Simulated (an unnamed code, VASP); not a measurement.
This is a calculation of C for VASP 6.6.1.

Contents of POSCAR:

```
C
1.0
    4.2551700000      0.0000000000      0.0000000000
    0.0000000000      4.2551700000      0.0000000000
    0.0000000000      0.0000000000      1.2822900000
C
1
Direct
    0.5000000000      0.5000000000      0.5000000000
```

The input INCAR.step1:

```
  PREC = Accurate
  ENCUT = 600
  EDIFF = 1E-5
  ISMEAR = -1
  SIGMA = 0.05
  LREAL = False
  LASPH = True
  NELM = 80
  ALGO = Normal
  LWAVE = True
  LCHARG = False
  GGA = PE
  NBANDS = 8
```

File INCAR.step2:

```
  PREC = Accurate
  ENCUT = 600
  EDIFF = 1E-7
  ISMEAR = -1
  SIGMA = 0.05
  LREAL = False
  LASPH = True
  NELM = 80
  ALGO = Normal
  ISIF = 3
  LWAVE = False
  LCHARG = False
  GGA = PE
  LHFCALC = True
  HFSCREEN = 0.2079
  PRECFOCK = Normal
  IBRION = 2
  NSW = 60
  EDIFFG = -0.01
  ISTART = 1
```

Contents of KPOINTS:

```
Automatic mesh
0
Gamma
  3 3 10
```

Potentials or basis: VASP PAW PBE potentials, release 64 (C).

Launch:

```bash
$ cat potpaw_PBE.64/C/POTCAR > POTCAR
$ cp INCAR.step1 INCAR
$ mpirun -np 1 vasp_std > vasp.out
$ cp INCAR.step2 INCAR
$ mpirun -np 1 vasp_std > vasp.out
```

**Question.** Translate it to the unnamed code. Potentials there: unnamed-code PAW.

**Answer.** As run (the cutoff follows the program's own potentials):

File input:

```
crystal:
  lattice:
    - [4.25517, 0.0, 0.0]
    - [0.0, 4.25517, 0.0]
    - [0.0, 0.0, 1.28229]
  atoms:
    - { symbol: C, position: [0.5, 0.5, 0.5] }
hamiltonian:
  xc: hse06
  pseudopotentials: { kind: paw }
kpoints:
  mp_grid: { grid: [3, 3, 10] }
scf:
  occupations: { method: fermi_dirac, width: 0.05 }
output:
  forces: true
  stress: true
  eigenvalues: true
relax:
  f_tol: 0.01
  max_steps: 40
  cell: { stress_tol: 0.05 }
```

Both were run:

|  | VASP | unnamed code | unnamed code less VASP |
| --- | --- | --- | --- |
| relaxed volume (Å³/atom) | 20.80 | 23.37 | +2.573 |
| relaxed length of the cell vector where the two differ most in proportion (Å) | 4.047 | 4.290 | +0.2421 |

One of these differences is far larger than is usual between the two programs; its cause wasn't traced.

The k mesh is coarse, so the values compare programs but aren't converged. Noted on the unnamed code's run: odd divisions of the mesh miss points on the zone boundary, where band edges often lie, so the gap on the mesh can be too wide; the plane-wave basis is chosen anew once the cell has moved, so the energies of steps on either side of that aren't comparable.

How long it took:

|  | VASP | unnamed code |
| --- | --- | --- |
| wall time | not given | 12 s |
| run on | 1 core | 2 threads |
| processor | Intel Xeon 8259CL | AMD EPYC 7R13 (Zen 3) |
| GPUs | none | 1 NVIDIA H100 GPU |
| launch command | `mpirun -np 1 vasp_std > vasp.out` | not recorded |

Each run was timed once on a host shared with other jobs, which can slow it. The unnamed code's time covers its whole relaxation, of 6 steps. The unnamed code was a development build.
